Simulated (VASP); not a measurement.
A run of VASP 6.6.1 is set up as follows.

Contents of INCAR:

```
SYSTEM = ZnS
PREC = Accurate
ENCUT = 520
EDIFF = 1E-6
ISMEAR = 0
SIGMA = 0.05
LREAL = .False.
LASPH = .True.
NELM = 80
ALGO = Normal
ISIF = 2
LWAVE = .False.
LCHARG = .True.
GGA = PS
LELF = .True.
LVHAR = .True.
NBANDS = 26
```

Contents of KPOINTS:

```
regular mesh
0
Gamma
  9 9 6
  0 0 0
```

POSCAR

```
ZnS
1.0
    3.7814465092      0.0000000000      0.0000000000
   -1.8907232546      3.2748287400      0.0000000000
    0.0000000000      0.0000000000      6.2087146531
Zn S
2 2
Direct
    0.2661979128      0.6365887579      0.0054424479
    0.7338020872      0.3634112421      0.5054424479
    0.3894803611      0.6918215724      0.3795575521
    0.6105196389      0.3081784276      0.8795575521
```

Potentials or basis: VASP PAW PBE potentials, release 64 (Zn, S).

Run with:

```bash
$ cat potpaw_PBE.64/Zn/POTCAR potpaw_PBE.64/S/POTCAR > POTCAR
$ mpirun -np 1 vasp_std > vasp.out
```

What does it give for the pressure?

-0.2 GPa.

What does it give for the largest force?

0.325 eV/Å.

Forces in eV/Å, atoms in the order of the input:
```
Zn   0.268  0.143  0.115
Zn  -0.268 -0.143  0.115
S   -0.090 -0.040 -0.115
S    0.090  0.040 -0.115
```

Caveat: the cell differs from its parent crystal (atoms displaced along several vibrational modes); the PAW data sets were made with another functional, which shifts forces and pressure a little.

The PBEsol single point behind this (4 atoms in its input) needed 7.3 min on one MPI rank of Intel Xeon 8259CL. The host was shared, so the time is rough.
